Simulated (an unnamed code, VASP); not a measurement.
TiAl: VASP beside the unnamed code

The input INCAR:

```
PREC = Accurate ; ENCUT = 600
EDIFF = 1E-6 ; ISMEAR = 0
SIGMA = 0.1 ; LREAL = F
LASPH = T ; NELM = 80
ALGO = Normal ; ISIF = 3
LWAVE = F ; LCHARG = F
GGA = PE ; IBRION = 2
NSW = 90 ; EDIFFG = -0.04
```

KPOINTS

```
Automatic mesh
0
Gamma
  6 6 6
```

POSCAR

```
TiAl
1.0
    3.0179998900      0.0000000000      0.0000000000
    0.0000000000      3.0179998900      0.0000000000
    0.0000000000      0.0000000000      3.0179998900
Ti Al
1 1
Direct
    0.5000000000      0.5000000000      0.5000000000
    0.0000000000      0.0000000000      0.0000000000
```

Input for the unnamed code:

```yaml
crystal:
  lattice:
    - [3.01799989, 0.0, 0.0]
    - [0.0, 3.01799989, 0.0]
    - [0.0, 0.0, 3.01799989]
  atoms:
    - { symbol: Ti, position: [0.5, 0.5, 0.5] }
    - { symbol: Al, position: [0.0, 0.0, 0.0] }
basis:
  ecutwfc: 420
kpoints:
  mp_grid: { grid: [6, 6, 6] }
hamiltonian:
  xc: pbe
scf:
  occupations: { method: gaussian, width: 0.1 }
  lower_state_search: "off"
output:
  forces: true
  stress: true
  eigenvalues: true
relax:
  adjacent_minimum: "off"
  f_tol: 0.04
  max_steps: 70
  cell: { stress_tol: 0.4 }
```

Alike in both runs: task relaxation of cell and atoms; functional PBE; k mesh 6 × 6 × 6; occupations gaussian, width 0.1 eV; no spin polarisation.

```csv
,VASP,unnamed code
version,VASP 6.6.1,unnamed code
potentials or method,"VASP PAW PBE potentials, release 64 (Ti_sv, Al), cutoff 600 eV","scalar-relativistic, plane waves, PAW"
valence electrons in the cell,15,15
```

VASP gave:

| Property | Result |
| --- | --- |
| gap on the k mesh at the Fermi level, each at its own relaxed structure (eV) | none |
| relaxed volume (Å³/atom) | 16.17 |
| relaxed length of the cell vector where the two differ most in proportion (Å) | 3.186 |

Problem. What did the unnamed code give for the same quantities?

Solution. gap on the k mesh at the Fermi level, each at its own relaxed structure (eV): none; relaxed volume (Å³/atom): 16.14; relaxed length of the cell vector where the two differ most in proportion (Å): 3.184.

A gap of «none» marks a metal or a gap that the smearing closes.

Noted on VASP's run: the volume moved by over 15 %.

Run times:

- unnamed code: 6.4 s of wall time on 1 thread of an Intel Xeon at 2.7 GHz, started by `dft run input.yaml --threads 1 --pin off --max-ram 2560MiB --backend cpu --events-out ev --progress --plain --runs-dir out`.

Each run was timed once on a shared host, so it is rough. The unnamed code's time covers its whole relaxation, of 6 steps. The unnamed code was a development build.
